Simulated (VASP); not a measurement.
# GaN in VASP: single point with PBEsol

Aim: the single point of GaN with PBEsol.

All numbers are computed with VASP 6.6.1; they aren't measurements. Logs are shortened: lines on timing, memory, paths and dates and some standing lists are left out, and cuts for length are marked.

**1. The cell of the first run**

The cell holds a slab with vacuum, 50 atoms: a = 15.913 Å, b = 15.913 Å, c = 15.000 Å, α = 90.00°, β = 90.00°, γ = 120.00°.

**2. Single point, PBEsol**

Contents of INCAR:

```
SYSTEM = GaN
ALGO = Normal
EDIFF = 1E-6
ENCUT = 520
GGA = PS
GGA_COMPAT = .False.
ISIF = 2
ISMEAR = -1
LASPH = .True.
LCHARG = .False.
LREAL = Auto
LWAVE = .False.
NBANDS = 256
NELM = 120
NELMDL = -8
PREC = Accurate
SIGMA = 0.05
```

Contents of KPOINTS:

```
k-points
0
Gamma
  1 1 1
  0 0 0
```

Contents of POSCAR:

```
GaN
1.0
   15.9127510000      0.0000000000      0.0000000000
   -7.9563760000     13.7808470000      0.0000000000
    0.0000000000      0.0000000000     15.0000000000
Ga N
25 25
Direct
    0.0666670000      0.1333330000      0.5000000000
    0.0666670000      0.3333330000      0.5000000000
    0.0666670000      0.5333330000      0.5000000000
    0.0666670000      0.7333330000      0.5000000000
    0.0666670000      0.9333330000      0.5000000000
    0.2666670000      0.1333330000      0.5000000000
    0.2666670000      0.3333330000      0.5000000000
    0.2666670000      0.5333330000      0.5000000000
    0.2666670000      0.7333330000      0.5000000000
    0.2666670000      0.9333330000      0.5000000000
    0.4666670000      0.1333330000      0.5000000000
    0.4666670000      0.3333330000      0.5000000000
    0.4666670000      0.5333330000      0.5000000000
    0.4666670000      0.7333330000      0.5000000000
    0.4666670000      0.9333330000      0.5000000000
    0.6666670000      0.1333330000      0.5000000000
    0.6666670000      0.3333330000      0.5000000000
    0.6666670000      0.5333330000      0.5000000000
    0.6666670000      0.7333330000      0.5000000000
    0.6666670000      0.9333330000      0.5000000000
    0.8666670000      0.1333330000      0.5000000000
    0.8666670000      0.3333330000      0.5000000000
    0.8666670000      0.5333330000      0.5000000000
    0.8666670000      0.7333330000      0.5000000000
    0.8666670000      0.9333330000      0.5000000000
    0.1333330000      0.0666670000      0.5000000000
    0.1333330000      0.2666670000      0.5000000000
    0.1333330000      0.4666670000      0.5000000000
    0.1333330000      0.6666670000      0.5000000000
    0.1333330000      0.8666670000      0.5000000000
    0.3333330000      0.0666670000      0.5000000000
    0.3333330000      0.2666670000      0.5000000000
    0.3333330000      0.4666670000      0.5000000000
    0.3333330000      0.6666670000      0.5000000000
    0.3333330000      0.8666670000      0.5000000000
    0.5333330000      0.0666670000      0.5000000000
    0.5333330000      0.2666670000      0.5000000000
    0.5333330000      0.4666670000      0.5000000000
    0.5333330000      0.6666670000      0.5000000000
    0.5333330000      0.8666670000      0.5000000000
    0.7333330000      0.0666670000      0.5000000000
    0.7333330000      0.2666670000      0.5000000000
    0.7333330000      0.4666670000      0.5000000000
    0.7333330000      0.6666670000      0.5000000000
    0.7333330000      0.8666670000      0.5000000000
    0.9333330000      0.0666670000      0.5000000000
    0.9333330000      0.2666670000      0.5000000000
    0.9333330000      0.4666670000      0.5000000000
    0.9333330000      0.6666670000      0.5000000000
    0.9333330000      0.8666670000      0.5000000000
```

Potentials or basis: VASP PAW PBE potentials, release 64 (Ga_d, N).

Launch:

```bash
$ cat potpaw_PBE.64/Ga_d/POTCAR potpaw_PBE.64/N/POTCAR > POTCAR
$ mpirun -np 1 vasp_gam > vasp.out
```

OUTCAR:

```text
SYSTEM = GaN
   EDIFF = 1E-6
   ENCUT = 520
   GGA = PS
   ISIF = 2
   ISMEAR = -1
   LASPH = .True.
   LREAL = Auto
   NELM = 120
   NELMDL = -8
   PREC = Accurate

 ion  position               nearest neighbor table
   1  0.067  0.133  0.500-  26 1.84  46 1.84  27 1.84
   2  0.067  0.333  0.500-  27 1.84  47 1.84  28 1.84
   3  0.067  0.533  0.500-  28 1.84  48 1.84  29 1.84
   4  0.067  0.733  0.500-  29 1.84  49 1.84  30 1.84
   5  0.067  0.933  0.500-  30 1.84  50 1.84  26 1.84
   6  0.267  0.133  0.500-  31 1.84  26 1.84  32 1.84
[... 42 lines left out ...]
  49  0.933  0.667  0.500-  24 1.84   4 1.84  23 1.84
  50  0.933  0.867  0.500-  25 1.84   5 1.84  24 1.84

  LATTYP: Found a hexagonal cell.
 ALAT       =    15.9127510000
 C/A-ratio  =     0.9426402763

  Lattice vectors:

 A1 = (  15.9127510000,   0.0000000000,   0.0000000000)
 A2 = (  -7.9563760000,  13.7808470000,   0.0000000000)
 A3 = (   0.0000000000,   0.0000000000,  15.0000000000)

Analysis of symmetry for initial positions (statically):
=====================================================================
 Subroutine PRICEL returns following result:

  LATTYP: Found a hexagonal cell.
 ALAT       =     3.1825502000
 C/A-ratio  =     4.7132013817

  Lattice vectors:

 A1 = (   3.1825502000,   0.0000000000,   0.0000000000)
 A2 = (  -1.5912752000,   2.7561694000,   0.0000000000)
 A3 = (   0.0000000000,   0.0000000000,  15.0000000000)

  25 primitive cells build up your supercell.

 Routine SETGRP: Setting up the symmetry group for a
 hexagonal supercell.

 Subroutine GETGRP returns: Found 12 space group operations
 (whereof 12 operations were pure point group operations)
 out of a pool of 24 trial point group operations.

The static configuration has the point symmetry D_3h.

Analysis of symmetry for dynamics (positions and initial velocities):
=====================================================================
 Subroutine PRICEL returns following result:

  LATTYP: Found a hexagonal cell.
 ALAT       =     3.1825502000
 C/A-ratio  =     4.7132013817

  Lattice vectors:

 A1 = (   3.1825502000,   0.0000000000,   0.0000000000)
 A2 = (  -1.5912752000,   2.7561694000,   0.0000000000)
 A3 = (   0.0000000000,   0.0000000000,  15.0000000000)

  25 primitive cells build up your supercell.

 Routine SETGRP: Setting up the symmetry group for a
 hexagonal supercell.

 Subroutine GETGRP returns: Found 12 space group operations
 (whereof 12 operations were pure point group operations)
 out of a pool of 24 trial point group operations.

The dynamic configuration has the point symmetry D_3h.

 Subroutine INISYM returns: Found 12 space group operations
 (whereof 12 operations are pure point group operations),
 and found    25 'primitive' translations

----------------------------------------------------------------------------------------

                                     Primitive cell

  volume of cell :     131.5747

  direct lattice vectors                    reciprocal lattice vectors
     3.182550200  0.000000000  0.000000000     0.314213425  0.181411212  0.000000000
    -1.591275200  2.756169400  0.000000000     0.000000000  0.362822401  0.000000000
     0.000000000  0.000000000 15.000000000     0.000000000  0.000000000  0.066666667

  length of vectors
     3.182550200  3.182550318 15.000000000     0.362822415  0.362822401  0.066666667

  position of ions in fractional coordinates (direct lattice)
     0.333335000  0.666665000  0.500000000
     0.666665000  0.333335000  0.500000000

  ion indices of the primitive-cell ions
   primitive index   ion index
                 1           1
                 2          26

----------------------------------------------------------------------------------------

 KPOINTS: k-points

Automatic generation of k-mesh.
 Grid dimensions read from file:
 generate k-points for:    1    1    1

 Generating k-lattice:

  Cartesian coordinates                     Fractional coordinates (reciprocal lattice)
     0.062842685  0.036282242  0.000000000     1.000000000 -0.000000000  0.000000000
     0.000000000  0.072564480  0.000000000     0.000000000  1.000000000  0.000000000
     0.000000000  0.000000000  0.066666667     0.000000000  0.000000000  1.000000000

  Length of vectors
     0.072564483  0.072564480  0.066666667

  Shift w.r.t. Gamma in fractional coordinates (k-lattice)
     0.000000000  0.000000000  0.000000000

 Subroutine IBZKPT returns following result:
 ===========================================

 Found      1 irreducible k-points:

 Following reciprocal coordinates:
            Coordinates               Weight
  0.000000  0.000000  0.000000      1.000000
   k-points           NKPTS =      1   k-points in BZ     NKDIM =      1   number of bands    NBANDS=    256
   number of dos      NEDOS =    301   number of ions     NIONS =     50
   total plane-waves  NPLWV = ******
   dimension x,y,z NGX =   120 NGY =  120 NGZ =  112
   dimension x,y,z NGXF=   240 NGYF=  240 NGZF=  224
   ions per type =              25  25
   NGX,Y,Z   is equivalent  to a cutoff of  12.54, 12.54, 12.41 a.u.
   NGXF,Y,Z  is equivalent  to a cutoff of  25.07, 25.07, 24.83 a.u.
 SYSTEM =  GaN
   PREC   = accura    normal or accurate (medium, high low for compatibility)
   ISTART =      0    job   : 0-new  1-cont  2-samecut
   ICHARG =      2    charge: 1-file 2-atom 10-const
   ISPIN  =      1    spin polarized calculation?
   LNONCOLLINEAR =      F non collinear calculations
   LSORBIT =      F    spin-orbit coupling
   LASPH  =      T    aspherical Exc in radial PAW
   ENCUT  =  520.0 eV  38.22 Ry    6.18 a.u.  29.59 29.59 27.89*2*pi/ulx,y,z
   NELM   =    120;   NELMIN=  2; NELMDL= -8     # of ELM steps
   EDIFF  = 0.1E-05   stopping-criterion for ELM
   LREAL  =      T    real-space projection
   EDIFFG = 0.1E-04   stopping-criterion for IOM
   NSW    =      0    number of steps for IOM
   IBRION =     -1    ionic relax: 0-MD 1-quasi-New 2-CG
   NFREE  =      0    steps in history (QN), initial steepest desc. (CG)
   ISIF   =      2    stress and relaxation
   ISYM   =      2    0-nonsym 1-usesym 2-fastsym
   POTIM  = 0.5000    time-step for ionic-motion
   TEBEG  =    0.0;   TEEND  =   0.0 temperature during run
   PSTRESS=    0.0 pullay stress
   NELECT =     450.0000    total number of electrons
   NUPDOWN=      -1.0000    fix difference up-down
   EMIN   =  10.00;   EMAX   =-10.00  energy-range for DOS
   EFERMI =   0.00;   METHOD = LEGACY
   ISMEAR =    -1;   SIGMA  =   0.05  broadening in eV -4-tet -1-fermi 0-gaus
   EFERMI_NEDOS =   21; number of points for ismear=-14 and -15
   IALGO  =     38    algorithm
   IMIX   =      4    mixing-type and parameters
     AMIX     =   0.40;   BMIX     =  1.00
     AMIX_MAG =   1.60;   BMIX_MAG =  1.00
  volume/ion in A,a.u.               =      65.79       443.95
  Fermi-wavevector in a.u.,A,eV,Ry     =   0.843545  1.594069  9.681470  0.711568
  Thomas-Fermi vector in A             =   1.958430
   LORBIT       =      0    0 simple, 1 ext, 2 COOP (PROOUT), +10 PAW based schemes
   GGA     = PS    functional components
   LHFCALC =     F    Hartree Fock is set to
   AEXX    =    0.0000 exact exchange contribution
   IVDW    =     0    specifies the selected vdW correction
   LEPSILON=     F    determine dielectric tensor
   LRPA    =     F    only Hartree local field effects (RPA)
 non-spin polarized calculation
  energy-cutoff  :      520.00
  volume of cell :     3289.37
 maximum number of plane-waves:     44341
 NGX is ok and might be reduce to   120
   NGX = 59   NGY = 59   NGZ = 55

 number of electron     449.9999948 magnetization

 Free energy of the ion-electron system (eV)
  ---------------------------------------------------
  ext. energy  EPLUGINS =         0.00000000
  ---------------------------------------------------
  free energy    TOTEN  =      -306.09519546 eV

  energy without entropy =     -306.09519546  energy(sigma->0) =     -306.09519546

 E-fermi :  -2.4588     XC(G=0):  -2.9231

 val. band max:       -3.7526620237   @ k =   0.0000   0.0000   0.0000
 cond. band min:      -1.2728783284   @ k =   0.0000   0.0000   0.0000
 fundamental gap:      2.4797836953
 Fermi energy:        -2.4587855757

 k-point     1 :       0.0000    0.0000    0.0000
  band No.  band energies     occupation
      1     -18.9656      2.00000
      2     -18.6801      2.00000
      3     -18.6801      2.00000
      4     -18.6801      2.00000
      5     -18.6801      2.00000
      6     -18.6800      2.00000
[... 229 lines left out ...]
    236       1.3816      0.00000
    237       1.3816      0.00000
 [bands above 237 left out]

------------------------ aborting loop because EDIFF is reached ----------------------------------------

  FORCE on cell =-STRESS in cart. coord.  units (eV):
  Direction    XX          YY          ZZ          XY          YZ          ZX
  --------------------------------------------------------------------------------------
  -------------------------------------------------------------------------------------
  Total       -3.4562941     -3.4562943     -0.3626148      0.0000001     -0.0000000      0.0000000
  in kB       -1.6834834     -1.6834835     -0.1766216      0.0000001     -0.0000000      0.0000000
  external PRESSURE =      -1.1811961 kB  Pullay stress =       0.0000000 kB

 VOLUME and BASIS-vectors are now :
 -----------------------------------------------------------------------------
  energy-cutoff  :      520.00
  volume of cell :     3289.37
      direct lattice vectors                 reciprocal lattice vectors
    15.912751000  0.000000000  0.000000000     0.062842685  0.036282242  0.000000000
    -7.956376000 13.780847000  0.000000000     0.000000000  0.072564480  0.000000000
     0.000000000  0.000000000 15.000000000     0.000000000  0.000000000  0.066666667

 POSITION                                       TOTAL-FORCE (eV/Angst)
 -----------------------------------------------------------------------------------
      0.00001      1.83744      7.50000         0.000000      0.000000      0.000000
     -1.59127      4.59361      7.50000        -0.000000      0.000000      0.000000
     -3.18254      7.34978      7.50000        -0.000000      0.000000      0.000000
     -4.77382     10.10595      7.50000        -0.000000      0.000000     -0.000000
     -6.36509     12.86212      7.50000         0.000000      0.000000     -0.000000
      3.18256      1.83744      7.50000        -0.000000      0.000000     -0.000000
[... 42 lines left out ...]
      9.54764      9.18724      7.50000         0.000000     -0.000000     -0.000000
      7.95637     11.94341      7.50000         0.000000     -0.000000     -0.000000
 -----------------------------------------------------------------------------------
    total drift:                                0.058800     -0.033959      0.000000

  FREE ENERGIE OF THE ION-ELECTRON SYSTEM (eV)
  ---------------------------------------------------
  free  energy   TOTEN  =      -306.0951954559 eV

  energy  without entropy=     -306.0951954557  energy(sigma->0) =     -306.09519546
```

Run time: 67 min. Hardware: 1 thread of AMD EPYC 7R13, shared host; peak memory 2.3 GiB.

Results:

```yaml
Free_energy: -306.0952 eV
Band_gap_on_the_k_mesh: 2.48 eV
```

Caveat: the k points lie up to 0.46 Å⁻¹ apart; the PAW data sets were made with another functional, which shifts forces and pressure a little.
